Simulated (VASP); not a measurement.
Write the native input for VASP 6.6.1 that does the following.

* Task: single point
* Functional: PBE
* Dispersion: D3(BJ)
* Potentials or basis: VASP PAW PBE potentials, release 64 (Ge_d)
* Cutoff: 520 eV
* k mesh: 6 × 6 × 6
* Occupations: gaussian, width 0.1 eV
* Spin: no spin polarisation
* Dipole correction: no
* Further INCAR settings: ALGO = Normal; EDIFF = 1e-06; NBANDS = 21

The structure of Ge lies in POSCAR:

```
Ge
1.0
    0.0000000000      2.8289100000      2.8289100000
    2.8289100000      0.0000000000      2.8289100000
    2.8289100000      2.8289100000      0.0000000000
Ge
2
Direct
    0.0000000000      0.0000000000      0.0000000000
    0.2500000000      0.2500000000      0.2500000000
```

The input as run:

INCAR

```
ALGO     = Normal         # electronic algorithm
EDIFF    = 1E-6           # SCF threshold, eV
ENCUT    = 520            # plane-wave cutoff, eV
GGA      = PE             # functional
ISIF     = 2              # what is computed and relaxed
ISMEAR   = 0              # smearing method
IVDW     = 12             # dispersion correction
LASPH    = True           # aspherical terms in the spheres
LCHARG   = False          # write CHGCAR
LREAL    = False          # projectors in reciprocal space
LWAVE    = False          # write WAVECAR
NBANDS   = 21             # bands
NELM     = 100            # most SCF steps
PREC     = Accurate       # precision mode
SIGMA    = 0.1            # smearing width, eV
```

KPOINTS

```
k-points
0
Gamma
  6 6 6
```

Potentials or basis: VASP PAW PBE potentials, release 64 (Ge_d).

The run is started by

```console
$ cat potpaw_PBE.64/Ge_d/POTCAR > POTCAR
$ mpirun -np 1 vasp_std > vasp.out
```

Results of the run:

```json
{"Pressure": "1.4 GPa", "Dispersion energy per atom": "-0.297 eV"}
```

Caveat: pairwise dispersion overbinds metals, which lowers pressure and volume.

Wall time 11 s on 1 thread of Intel(R) Xeon(R) Platinum 8488C (Sapphire Rapids), on a shared host, peak memory 0.17 GiB.
